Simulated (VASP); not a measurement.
# Co (P6_3/mmc) in VASP: single point with PBE

Aim: the single point of Co with PBE.

Program: VASP 6.6.1. These are calculated values, not measurements. Logs are shortened: lines on timing, memory, paths and dates and some standing lists are left out, and cuts for length are marked.

## (1) The cell of the first run

The structure is hexagonal, space group P6_3/mmc (No. 194). The conventional cell has a = 2.513 Å, b = 2.513 Å, c = 4.078 Å, α = 90.00°, β = 90.00°, γ = 120.00°. Within 3.3 Å of Co (site symmetry -6m2) lie 12 Co at 2.50 to 2.51 Å.

## (2) Single point, PBE, non-collinear spin, typed start

File INCAR:

```
PREC = Accurate
ENCUT = 600
EDIFF = 1E-6
ISMEAR = 0
SIGMA = 0.1
LREAL = False
LASPH = True
NELM = 200
ALGO = Normal
ISIF = 2
LWAVE = False
LCHARG = False
LNONCOLLINEAR = True
MAGMOM = 0 0 1.8 0 0 1.8
LORBIT = 11
LMAXMIX = 4
GGA = PE
NBANDS = 30
GGA_COMPAT = False
```

File KPOINTS:

```
regular mesh
0
Gamma
  4 4 2
```

File POSCAR:

```
Co
1.0
    2.5128499631      0.0000000000      0.0000000000
   -1.2564249816      2.1761919037      0.0000000000
    0.0000000000      0.0000000000      4.0784948145
Co
2
Direct
    0.3333333330      0.6666666670      0.2500000000
    0.6666666670      0.3333333330      0.7500000000
```

Potentials or basis: VASP PAW PBE potentials, release 64 (Co).

Command:

```
> cat potpaw_PBE.64/Co/POTCAR > POTCAR
> mpirun -np 1 vasp_ncl > vasp.out
```

OUTCAR:

```text
PREC = Accurate
   ENCUT = 600
   EDIFF = 1E-6
   ISMEAR = 0
   LREAL = False
   LASPH = True
   NELM = 200
   ISIF = 2
   LNONCOLLINEAR = True
   LORBIT = 11
   GGA = PE

 ion  position               nearest neighbor table
   1  0.333  0.667  0.250-   2 2.50   2 2.50   2 2.50   2 2.50   2 2.50   2 2.50
   2  0.667  0.333  0.750-   1 2.50   1 2.50   1 2.50   1 2.50   1 2.50   1 2.50

  LATTYP: Found a hexagonal cell.
 ALAT       =     2.5128499631
 C/A-ratio  =     1.6230554448

  Lattice vectors:

 A1 = (   2.5128499631,   0.0000000000,   0.0000000000)
 A2 = (  -1.2564249816,   2.1761919037,   0.0000000000)
 A3 = (   0.0000000000,   0.0000000000,   4.0784948145)

Analysis of symmetry for initial positions (statically):
=====================================================================
 Subroutine PRICEL returns:
 Original cell was already a primitive cell.

 Routine SETGRP: Setting up the symmetry group for a
 hexagonal supercell.

 Subroutine GETGRP returns: Found 24 space group operations
 (whereof 12 operations were pure point group operations)
 out of a pool of 24 trial point group operations.

The static configuration has the point symmetry D_3d.
 The point group associated with its full space group is D_6h.

Analysis of symmetry for dynamics (positions and initial velocities):
=====================================================================
 Subroutine PRICEL returns:
 Original cell was already a primitive cell.

 Routine SETGRP: Setting up the symmetry group for a
 hexagonal supercell.

 Subroutine GETGRP returns: Found 24 space group operations
 (whereof 12 operations were pure point group operations)
 out of a pool of 24 trial point group operations.

The dynamic configuration has the point symmetry D_3d.
 The point group associated with its full space group is D_6h.

Analysis of structural, dynamic, and magnetic symmetry:
=====================================================================
 Subroutine PRICEL returns:
 Original cell was already a primitive cell.

 Routine SETGRP: Setting up the symmetry group for a
 hexagonal supercell.

 Subroutine GETGRP returns: Found 12 space group operations
 (whereof  6 operations were pure point group operations)
 out of a pool of 24 trial point group operations.

The overall configuration has the point symmetry S_6 .
 The point group associated with its full space group is C_6h.

 Subroutine INISYM returns: Found 12 space group operations
 (whereof  6 operations are pure point group operations),
 and found     1 'primitive' translations

----------------------------------------------------------------------------------------

                                     Primitive cell

  volume of cell :      22.3030

  direct lattice vectors                    reciprocal lattice vectors
     2.512849963  0.000000000  0.000000000     0.397954520  0.229759149  0.000000000
    -1.256424982  2.176191904  0.000000000     0.000000000  0.459518298  0.000000000
     0.000000000  0.000000000  4.078494814     0.000000000  0.000000000  0.245188494

  length of vectors
     2.512849963  2.512849963  4.078494814     0.459518298  0.459518298  0.245188494

  position of ions in fractional coordinates (direct lattice)
     0.333333333  0.666666667  0.250000000
     0.666666667  0.333333333  0.750000000

  ion indices of the primitive-cell ions
   primitive index   ion index
                 1           1
                 2           2

----------------------------------------------------------------------------------------

 KPOINTS: regular mesh

Automatic generation of k-mesh.
 Grid dimensions read from file:
 generate k-points for:    4    4    2

 Generating k-lattice:

  Cartesian coordinates                     Fractional coordinates (reciprocal lattice)
     0.099488630  0.057439787  0.000000000     0.250000000  0.000000000  0.000000000
     0.000000000  0.114879575  0.000000000     0.000000000  0.250000000  0.000000000
     0.000000000  0.000000000  0.122594247     0.000000000  0.000000000  0.500000000

  Length of vectors
     0.114879575  0.114879575  0.122594247

  Shift w.r.t. Gamma in fractional coordinates (k-lattice)
     0.000000000  0.000000000  0.000000000

 Subroutine IBZKPT returns following result:
 ===========================================

 Found      8 irreducible k-points:

 Following reciprocal coordinates:
            Coordinates               Weight
  0.000000  0.000000  0.000000      1.000000
  0.250000  0.000000  0.000000      6.000000
  0.500000  0.000000  0.000000      3.000000
  0.250000  0.250000  0.000000      6.000000
  0.000000  0.000000  0.500000      1.000000
  0.250000  0.000000  0.500000      6.000000
  0.500000  0.000000  0.500000      3.000000
  0.250000  0.250000  0.500000      6.000000
   k-points           NKPTS =      8   k-points in BZ     NKDIM =      8   number of bands    NBANDS=     30
   number of dos      NEDOS =    301   number of ions     NIONS =      2
   total plane-waves  NPLWV =  14400
   dimension x,y,z NGX =    20 NGY =   20 NGZ =   36
   dimension x,y,z NGXF=    40 NGYF=   40 NGZF=   72
   ions per type =               2
   NGX,Y,Z   is equivalent  to a cutoff of  13.23, 13.23, 14.67 a.u.
   NGXF,Y,Z  is equivalent  to a cutoff of  26.46, 26.46, 29.35 a.u.
 SYSTEM =  unknown system
   PREC   = accura    normal or accurate (medium, high low for compatibility)
   ISTART =      0    job   : 0-new  1-cont  2-samecut
   ICHARG =      2    charge: 1-file 2-atom 10-const
   ISPIN  =      1    spin polarized calculation?
   LNONCOLLINEAR =      T non collinear calculations
   LSORBIT =      F    spin-orbit coupling
   LASPH  =      T    aspherical Exc in radial PAW
   ENCUT  =  600.0 eV  44.10 Ry    6.64 a.u.   5.02  5.02  8.15*2*pi/ulx,y,z
   NELM   =    200;   NELMIN=  2; NELMDL= -5     # of ELM steps
   EDIFF  = 0.1E-05   stopping-criterion for ELM
   LREAL  =      F    real-space projection
   EDIFFG = 0.1E-04   stopping-criterion for IOM
   NSW    =      0    number of steps for IOM
   IBRION =     -1    ionic relax: 0-MD 1-quasi-New 2-CG
   NFREE  =      0    steps in history (QN), initial steepest desc. (CG)
   ISIF   =      2    stress and relaxation
   ISYM   =      2    0-nonsym 1-usesym 2-fastsym
   POTIM  = 0.5000    time-step for ionic-motion
   TEBEG  =    0.0;   TEEND  =   0.0 temperature during run
   PSTRESS=    0.0 pullay stress
   NELECT =      18.0000    total number of electrons
   NUPDOWN=      -1.0000    fix difference up-down
   EMIN   =  10.00;   EMAX   =-10.00  energy-range for DOS
   EFERMI =   0.00;   METHOD = LEGACY
   ISMEAR =     0;   SIGMA  =   0.10  broadening in eV -4-tet -1-fermi 0-gaus
   EFERMI_NEDOS =   21; number of points for ismear=-14 and -15
   IALGO  =     38    algorithm
   IMIX   =      4    mixing-type and parameters
     AMIX     =   0.40;   BMIX     =  1.00
     AMIX_MAG =   1.60;   BMIX_MAG =  1.00
  volume/ion in A,a.u.               =      11.15        75.25
  Fermi-wavevector in a.u.,A,eV,Ry     =   1.524209  2.880337 31.609222  2.323212
  Thomas-Fermi vector in A             =   2.632547
   LORBIT       =     11    0 simple, 1 ext, 2 COOP (PROOUT), +10 PAW based schemes
   GGA     = PE    functional components
   LHFCALC =     F    Hartree Fock is set to
   AEXX    =    0.0000 exact exchange contribution
   IVDW    =     0    specifies the selected vdW correction
   LEPSILON=     F    determine dielectric tensor
   LRPA    =     F    only Hartree local field effects (RPA)
 Gauss-broadening in eV      SIGMA  =   0.10
  energy-cutoff  :      600.00
  volume of cell :       22.30
 maximum number of plane-waves:      1520
 NGX is ok and might be reduce to    20

 number of electron      17.9999999 magnetization      -0.0000000     -0.0000000      3.3732279

 number of electron      17.9999999 magnetization       0.0000000     -0.0000000      3.3737014

 number of electron      17.9999999 magnetization       0.0000000      0.0000000      3.3737086

 Free energy of the ion-electron system (eV)
  ---------------------------------------------------
  ext. energy  EPLUGINS =         0.00000000
  ---------------------------------------------------
  free energy    TOTEN  =       -14.03484864 eV

  energy without entropy =      -14.02486473  energy(sigma->0) =      -14.02985668

 E-fermi :   9.8996     XC(G=0): -13.2350

 val. band max:        9.8146689798   @ k =   0.0000   0.0000   0.0000
 cond. band min:       9.9134393453   @ k =   0.5000   0.0000   0.5000
 fundamental gap:      0.0987703655
 Fermi energy:         9.8995792890

 k-point     1 :       0.0000    0.0000    0.0000
  band No.  band energies     occupation
      1       1.0956      1.00000
      2       1.1505      1.00000
      3       4.8506      1.00000
      4       5.8991      1.00000
      5       7.2783      1.00000
      6       7.3474      1.00000
[... 22 lines left out ...]
     29      33.9866      0.00000
     30      33.9867      0.00000

 k-point     2 :       0.2500    0.0000    0.0000
  band No.  band energies     occupation
      1       3.0748      1.00000
      2       3.1753      1.00000
      3       5.6357      1.00000
      4       6.4938      1.00000
      5       6.6983      1.00000
      6       6.8983      1.00000
[... 22 lines left out ...]
     29      27.5189      0.00000
     30      27.8307      0.00000

 k-point     3 :       0.5000    0.0000    0.0000
  band No.  band energies     occupation
      1       5.2557      1.00000
      2       5.2566      1.00000
      3       5.5914      1.00000
      4       6.1772      1.00000
      5       6.5170      1.00000
      6       6.8330      1.00000
[... 22 lines left out ...]
     29      22.3466      0.00000
     30      22.9401      0.00000

 k-point     4 :       0.2500    0.2500    0.0000
  band No.  band energies     occupation
      1       5.5776      1.00000
      2       5.8147      1.00000
      3       6.0918      1.00000
      4       6.1397      1.00000
      5       6.1474      1.00000
      6       7.0570      1.00000
[... 22 lines left out ...]
     29      19.9872      0.00000
     30      20.4971      0.00000

 k-point     5 :       0.0000    0.0000    0.5000
  band No.  band energies     occupation
      1       3.2897      1.00000
      2       3.2897      1.00000
      3       3.4129      1.00000
      4       3.4129      1.00000
      5       6.9937      1.00000
      6       6.9937      1.00000
[... 22 lines left out ...]
     29      32.1209      0.00000
     30      32.1209      0.00000

 k-point     6 :       0.2500    0.0000    0.5000
  band No.  band energies     occupation
      1       4.7034      1.00000
      2       4.7034      1.00000
      3       5.0230      1.00000
      4       5.0230      1.00000
      5       6.5094      1.00000
      6       6.5094      1.00000
[... 22 lines left out ...]
     29      26.2396      0.00000
     30      26.2396      0.00000

 k-point     7 :       0.5000    0.0000    0.5000
  band No.  band energies     occupation
      1       5.0528      1.00000
      2       5.0528      1.00000
      3       6.1085      1.00000
      4       6.1085      1.00000
      5       6.2268      1.00000
      6       6.2268      1.00000
[... 22 lines left out ...]
     29      27.8768      0.00000
     30      27.8768      0.00000

 k-point     8 :       0.2500    0.2500    0.5000
  band No.  band energies     occupation
      1       5.6439      1.00000
      2       5.6440      1.00000
      3       6.6210      1.00000
      4       6.6210      1.00000
      5       6.6702      1.00000
      6       6.6702      1.00000
[... 22 lines left out ...]
     29      21.1008      0.00000
     30      21.1009      0.00000

------------------------ aborting loop because EDIFF is reached ----------------------------------------

  FORCE on cell =-STRESS in cart. coord.  units (eV):
  Direction    XX          YY          ZZ          XY          YZ          ZX
  --------------------------------------------------------------------------------------
  -------------------------------------------------------------------------------------
  Total       -0.8232377     -0.8232377     -0.3244686      0.0000001      0.0000000      0.0000000
  in kB      -59.1387504    -59.1387504    -23.3087824      0.0000078      0.0000000      0.0000000
  external PRESSURE =     -47.1954278 kB  Pullay stress =       0.0000000 kB

 VOLUME and BASIS-vectors are now :
 -----------------------------------------------------------------------------
  energy-cutoff  :      600.00
  volume of cell :       22.30
      direct lattice vectors                 reciprocal lattice vectors
     2.512849963  0.000000000  0.000000000     0.397954520  0.229759149  0.000000000
    -1.256424982  2.176191904  0.000000000     0.000000000  0.459518298  0.000000000
     0.000000000  0.000000000  4.078494814     0.000000000  0.000000000  0.245188494

 POSITION                                       TOTAL-FORCE (eV/Angst)
 -----------------------------------------------------------------------------------
     -0.00000      1.45079      1.01962         0.000000      0.000000      0.000000
      1.25642      0.72540      3.05887        -0.000000      0.000000     -0.000000
 -----------------------------------------------------------------------------------
    total drift:                               -0.000000      0.000000     -0.000000

  FREE ENERGIE OF THE ION-ELECTRON SYSTEM (eV)
  ---------------------------------------------------
  free  energy   TOTEN  =       -14.0348486397 eV

  energy  without entropy=      -14.0248647262  energy(sigma->0) =      -14.02985668

 total charge

# of ion       s       p       d       tot
------------------------------------------
    1        0.481   0.483   7.262   8.226
    2        0.481   0.483   7.262   8.226
--------------------------------------------------
tot          0.961   0.966  14.524  16.452

 magnetization (x)

# of ion       s       p       d       tot
------------------------------------------
    1        0.000   0.000  -0.000   0.000
    2        0.000   0.000   0.000   0.000
--------------------------------------------------
tot          0.000   0.000  -0.000   0.000

 magnetization (y)

# of ion       s       p       d       tot
------------------------------------------
    1        0.000   0.000   0.000   0.000
    2        0.000   0.000  -0.000   0.000
--------------------------------------------------
tot          0.000   0.000  -0.000   0.000

 magnetization (z)

# of ion       s       p       d       tot
------------------------------------------
    1       -0.011  -0.036   1.749   1.702
    2       -0.011  -0.036   1.749   1.702
--------------------------------------------------
tot         -0.022  -0.072   3.498   3.404
```

Wall time 37 s (1 thread of Intel Xeon 8481C, shared host); peak memory 0.2 GiB.

Results:

```yaml
Free_energy: -14.0348 eV
Pressure: -4.7 GPa
Band_gap_on_the_k_mesh: zero (bands 18 and 19 overlap by 2.12 eV)
Net_moment: 3.37 μB per cell
Valence_electrons_inside_the_program's_atomic_spheres: Co 8.23
```

Stress tensor (GPa, compression positive):
```
-5.91  0.00  0.00
 0.00 -5.91  0.00
 0.00  0.00 -2.33
```

Moments on the atoms (μB; x, y, z):
```
Co  0.00 0.00 1.70
Co  0.00 0.00 1.70
```

Caveat: the k points lie up to 0.77 Å⁻¹ apart, too coarse for converged energies and pressures of a metal.

The gap in the log of VASP goes by the Fermi energy; the results here count the filled bands.